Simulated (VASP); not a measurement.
# SbSCl in VASP: further runs, part 2 of 2

VASP 6.6.1. The steps go on from the part before.

## Step 3: Single point, HSE06

This run uses another cell than the first one.

POSCAR reads:

```
SbSCl
1.0
    3.8034921941      0.0000000000      0.0000000000
   -1.9017460971      3.2939208632      0.0000000000
    0.0000000000      0.0000000000     30.0391443184
Sb S Cl
1 1 1
Direct
    0.3333333333      0.6666666667      0.3038548331
    0.6666666667      0.3333333333      0.3544885224
    0.6666666667      0.3333333333      0.2404838452
```

INCAR.step1 reads:

```
PREC = Accurate
ENCUT = 400
EDIFF = 1E-5
ISMEAR = 0
SIGMA = 0.01
LREAL = F
LASPH = T
NELM = 120
ALGO = Normal
ISIF = 2
LWAVE = T
LDIPOL = T
IDIPOL = 3
DIPOL = 0.5 0.5 0.300
NBANDS = 16
GGA = PE
GGA_COMPAT = F
NELMDL = -8
```

INCAR.step2 reads:

```
PREC = Accurate
ENCUT = 400
EDIFF = 1E-6
ISMEAR = 0
SIGMA = 0.01
LREAL = F
LASPH = T
NELM = 120
ALGO = Normal
ISIF = 2
LWAVE = F
LCHARG = T
LDIPOL = T
IDIPOL = 3
DIPOL = 0.5 0.5 0.300
GGA = PE
LHFCALC = T
HFSCREEN = 0.2079
PRECFOCK = Normal
LELF = T
LVHAR = T
LVACPOTAV = T
NBANDS = 16
ISTART = 1
GGA_COMPAT = F
```

KPOINTS reads:

```
Automatic mesh
0
Gamma
  6 6 1
```

Potentials or basis: VASP PAW PBE potentials, release 64 (Sb, S, Cl).

Run with:

```
$ cat potpaw_PBE.64/Sb/POTCAR potpaw_PBE.64/S/POTCAR potpaw_PBE.64/Cl/POTCAR > POTCAR
$ cp INCAR.step1 INCAR
$ mpirun -np 1 vasp_std > vasp.out
$ cp INCAR.step2 INCAR
$ mpirun -np 1 vasp_std > vasp.out
```

OUTCAR:

```text
PREC = Accurate
   ENCUT = 400
   EDIFF = 1E-6
   ISMEAR = 0
   LREAL = F
   LASPH = T
   NELM = 120
   ISIF = 2
   GGA = PE
   LHFCALC = T
   HFSCREEN = 0.2079
   PRECFOCK = Normal
   ISTART = 1

 ion  position               nearest neighbor table
   1  0.333  0.667  0.304-   2 2.67   2 2.67   2 2.67   3 2.91   3 2.91   3 2.91
   2  0.667  0.333  0.354-   1 2.67   1 2.67   1 2.67
   3  0.667  0.333  0.240-   1 2.91   1 2.91   1 2.91

  LATTYP: Found a hexagonal cell.
 ALAT       =     3.8034921941
 C/A-ratio  =     7.8977799310

  Lattice vectors:

 A1 = (   3.8034921941,   0.0000000000,   0.0000000000)
 A2 = (  -1.9017460971,   3.2939208632,   0.0000000000)
 A3 = (   0.0000000000,   0.0000000000,  30.0391443184)

Analysis of symmetry for initial positions (statically):
=====================================================================
 Subroutine PRICEL returns:
 Original cell was already a primitive cell.

 Routine SETGRP: Setting up the symmetry group for a
 hexagonal supercell.

 Subroutine GETGRP returns: Found  6 space group operations
 (whereof  6 operations were pure point group operations)
 out of a pool of 24 trial point group operations.

The static configuration has the point symmetry C_3v.

Analysis of symmetry for dynamics (positions and initial velocities):
=====================================================================
 Subroutine PRICEL returns:
 Original cell was already a primitive cell.

 Routine SETGRP: Setting up the symmetry group for a
 hexagonal supercell.

 Subroutine GETGRP returns: Found  6 space group operations
 (whereof  6 operations were pure point group operations)
 out of a pool of 24 trial point group operations.

The dynamic configuration has the point symmetry C_3v.

 Subroutine INISYM returns: Found  6 space group operations
 (whereof  6 operations are pure point group operations),
 and found     1 'primitive' translations

----------------------------------------------------------------------------------------

                                     Primitive cell

  volume of cell :     376.3425

  direct lattice vectors                    reciprocal lattice vectors
     3.803492194  0.000000000  0.000000000     0.262916275  0.151794782  0.000000000
    -1.901746097  3.293920863  0.000000000     0.000000000  0.303589564  0.000000000
     0.000000000  0.000000000 30.039144318     0.000000000  0.000000000  0.033289896

  length of vectors
     3.803492194  3.803492194 30.039144318     0.303589564  0.303589564  0.033289896

  position of ions in fractional coordinates (direct lattice)
     0.333333333  0.666666667  0.303854833
     0.666666667  0.333333333  0.354488522
     0.666666667  0.333333333  0.240483845

  ion indices of the primitive-cell ions
   primitive index   ion index
                 1           1
                 2           2
                 3           3

----------------------------------------------------------------------------------------

[... 33 lines left out ...]
   k-points           NKPTS =      7   k-points in BZ     NKDIM =     36   number of bands    NBANDS=     16
   number of dos      NEDOS =    301   number of ions     NIONS =      3
   total plane-waves  NPLWV = 153664
   dimension x,y,z NGX =    28 NGY =   28 NGZ =  196
   dimension x,y,z NGXF=    56 NGYF=   56 NGZF=  392
   ions per type =               1   1   1
   NGX,Y,Z   is equivalent  to a cutoff of  12.24, 12.24, 10.85 a.u.
   NGXF,Y,Z  is equivalent  to a cutoff of  24.48, 24.48, 21.69 a.u.
 SYSTEM =  unknown system
   PREC   = accura    normal or accurate (medium, high low for compatibility)
   ISTART =      1    job   : 0-new  1-cont  2-samecut
   ICHARG =      0    charge: 1-file 2-atom 10-const
   ISPIN  =      1    spin polarized calculation?
   LNONCOLLINEAR =      F non collinear calculations
   LSORBIT =      F    spin-orbit coupling
   LASPH  =      T    aspherical Exc in radial PAW
   ENCUT  =  400.0 eV  29.40 Ry    5.42 a.u.   6.20  6.20 48.99*2*pi/ulx,y,z
   NELM   =    120;   NELMIN=  2; NELMDL=  0     # of ELM steps
   EDIFF  = 0.1E-05   stopping-criterion for ELM
   LREAL  =      F    real-space projection
   EDIFFG = 0.1E-04   stopping-criterion for IOM
   NSW    =      0    number of steps for IOM
   IBRION =     -1    ionic relax: 0-MD 1-quasi-New 2-CG
   NFREE  =      0    steps in history (QN), initial steepest desc. (CG)
   ISIF   =      2    stress and relaxation
   ISYM   =      3    0-nonsym 1-usesym 2-fastsym
   POTIM  = 0.5000    time-step for ionic-motion
   TEBEG  =    0.0;   TEEND  =   0.0 temperature during run
   PSTRESS=    0.0 pullay stress
   NELECT =      18.0000    total number of electrons
   NUPDOWN=      -1.0000    fix difference up-down
   EMIN   =  10.00;   EMAX   =-10.00  energy-range for DOS
   EFERMI =   0.00;   METHOD = LEGACY
   ISMEAR =     0;   SIGMA  =   0.01  broadening in eV -4-tet -1-fermi 0-gaus
   EFERMI_NEDOS =   21; number of points for ismear=-14 and -15
   IALGO  =     38    algorithm
   IMIX   =      1    mixing-type and parameters
     AMIX     =   0.40;   BMIX     =  1.00
     AMIX_MAG =   1.60;   BMIX_MAG =  1.00
  volume/ion in A,a.u.               =     125.45       846.56
  Fermi-wavevector in a.u.,A,eV,Ry     =   0.594253  1.122975  4.804713  0.353136
  Thomas-Fermi vector in A             =   1.643764
   LORBIT       =      0    0 simple, 1 ext, 2 COOP (PROOUT), +10 PAW based schemes
   GGA     = PE    functional components
   LHFCALC =     T    Hartree Fock is set to
   PRECFOCK=normal    Normal, Fast or Accurate (Low or Medium for compatibility)
   ENCUT4O =  -1.0   cutoff for four orbital integrals eV
   NKREDX  =     1    reduce k-point grid by
   NKREDY  =     1    reduce k-point grid by
   NKREDZ  =     1    reduce k-point grid by
   AEXX    =    0.2500 exact exchange contribution
   HFSCREEN=    0.2079 screening length (either q_TF or 0.3 A-1)
   HFSCREENC=   0.2079 screening length for correlation (either q_TF or 0.3 A-1)
   ENCUTFOCK=  -1.0 apply spherical cutoff to Coloumb kernel
   IVDW    =     0    specifies the selected vdW correction
   LEPSILON=     F    determine dielectric tensor
   LRPA    =     F    only Hartree local field effects (RPA)
 non-spin polarized calculation
 Gauss-broadening in eV      SIGMA  =   0.01
  energy-cutoff  :      400.00
  volume of cell :      376.34
 maximum number of plane-waves:      6865
 NGX is ok and might be reduce to    28
  NGX = 20; NGY = 20; NGZ =150

 number of electron      18.0000000 magnetization

 dipolmoment           0.000000      0.000000     -0.065365 electrons x Angstroem

 Free energy of the ion-electron system (eV)
  ---------------------------------------------------
  ext. energy  EPLUGINS =         0.00000000
  ---------------------------------------------------
  free energy    TOTEN  =       -13.77158994 eV

  energy without entropy =      -13.77158994  energy(sigma->0) =      -13.77158994

 E-fermi :  -5.1483     XC(G=0):  -1.8954

 val. band max:       -5.2045456346   @ k =   0.1667   0.1667   0.0000
 cond. band min:      -2.8770844191   @ k =   0.5000   0.0000   0.0000
 fundamental gap:      2.3274612155
 Fermi energy:        -5.1482618462

 k-point     1 :       0.0000    0.0000    0.0000
  band No.  band energies     occupation
      1     -21.0917      2.00000
      2     -19.6432      2.00000
      3     -13.4561      2.00000
      4      -7.5967      2.00000
      5      -7.0939      2.00000
      6      -7.0939      2.00000
[... 110 lines left out ...]
      3     -14.7383      2.00000
      4     -10.1969      2.00000
      5      -9.1935      2.00000
      6      -9.1864      2.00000
[... 8 lines left out ...]
     15       5.0509      0.00000
     16       5.4844      0.00000

------------------------ aborting loop because EDIFF is reached ----------------------------------------

  FORCE on cell =-STRESS in cart. coord.  units (eV):
  Direction    XX          YY          ZZ          XY          YZ          ZX
  --------------------------------------------------------------------------------------
  -------------------------------------------------------------------------------------
  Total       -0.5452778     -0.5452778     -0.8623905      0.0000000     -0.0000000      0.0000000
  in kB       -2.3213744     -2.3213744     -3.6713964      0.0000000     -0.0000000      0.0000000
  external PRESSURE =      -2.7713817 kB  Pullay stress =       0.0000000 kB

 VOLUME and BASIS-vectors are now :
 -----------------------------------------------------------------------------
  energy-cutoff  :      400.00
  volume of cell :      376.34
      direct lattice vectors                 reciprocal lattice vectors
     3.803492194  0.000000000  0.000000000     0.262916275  0.151794782  0.000000000
    -1.901746097  3.293920863  0.000000000     0.000000000  0.303589564  0.000000000
     0.000000000  0.000000000 30.039144318     0.000000000  0.000000000  0.033289896

 POSITION                                       TOTAL-FORCE (eV/Angst)
 -----------------------------------------------------------------------------------
     -0.00000      2.19595      9.12754         0.000000     -0.000000      0.047668
      1.90175      1.09797     10.64853         0.000000     -0.000000     -0.268250
      1.90175      1.09797      7.22393        -0.000000      0.000000      0.220582
 -----------------------------------------------------------------------------------
    total drift:                               -0.000001      0.000000     -0.000915

  FREE ENERGIE OF THE ION-ELECTRON SYSTEM (eV)
  ---------------------------------------------------
  free  energy   TOTEN  =       -13.7715899389 eV

  energy  without entropy=      -13.7715899389  energy(sigma->0) =      -13.77158994

 vacuum level on the upper side and lower side of the slab         1.641         2.616
```

Wall time 44 min (1 thread of Intel Xeon 8259CL, shared host); peak memory 0.55 GiB.

Results:

- Free energy: -13.7716 eV
- Largest force: 0.268 eV/Å
- Band gap on the k mesh: 2.33 eV (least direct gap 2.94 eV)

Forces on the atoms (eV/Å):
```
Sb   0.000  0.000  0.048
S    0.000  0.000 -0.268
Cl   0.000  0.000  0.221
```

Caveat: the PAW data sets were made with another functional, which shifts forces and pressure a little; spin-orbit coupling is left out, which moves the levels of the heavy elements.
